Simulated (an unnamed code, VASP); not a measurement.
## Two plane-wave programs on Al4Ga3

```xyz
7
Lattice="0.0000 4.5702 4.5702 4.5702 0.0000 4.5702 4.5702 4.5702 0.0000" Properties=species:S:1:pos:R:3 pbc="T T T"
Al    7.7761    7.7761    7.7761
Al    5.9344    5.9344    7.7761
Al    5.9344    7.7761    5.9344
Al    7.7761    5.9344    5.9344
Ga    0.0000    0.0000    0.0000
Ga    2.2851    2.2851    2.2851
Ga    4.5702    4.5702    4.5702
```

Alike in both runs: functional PBE; k mesh 4 × 4 × 4; occupations gaussian, width 0.2 eV; no spin polarisation.

The unnamed code relaxed the structure, and its values are those at the end. VASP's run is a single point on that final structure, the one shown.

|  | VASP | unnamed code |
| --- | --- | --- |
| version | VASP 6.6.1 | unnamed code |
| potentials or method | VASP PAW PBE potentials, release 64 (Al, Ga_d) | scalar-relativistic, plane waves, PAW |
| plane-wave cutoff (eV) | 500 | 420 |
| valence electrons in the cell | 51 | 51 |

|  | VASP | unnamed code | unnamed code less VASP |
| --- | --- | --- | --- |
| gap on the k mesh at the Fermi level (eV) | none | none | - |
| pressure (GPa) | 0.1 | 0.1 | +0.02 |
| rms of the force components (eV/Å) | 0.047 | 0.046 | -0.0012 |

A gap of «none» marks a metal or a gap that the smearing closes. With one functional, cell and mesh, what is left measures potentials, basis and numerics.

How long it took:

|  | unnamed code | VASP |
| --- | --- | --- |
| wall time | 14 s | not given |
| run on | 1 thread | 1 core |
| processor | Intel Xeon 6975P-C (Granite Rapids) | Intel Xeon 8481C |
| launch command | `dft run input.yaml --threads 1 --pin off --max-ram 2560MiB --backend cpu --events-out ev --progress --plain --runs-dir out` | `mpirun -np 1 vasp_std > vasp.out` |

Each run was timed once on a shared host, so it is rough. The unnamed code's time covers its whole relaxation, of 6 steps. The unnamed code was a development build.
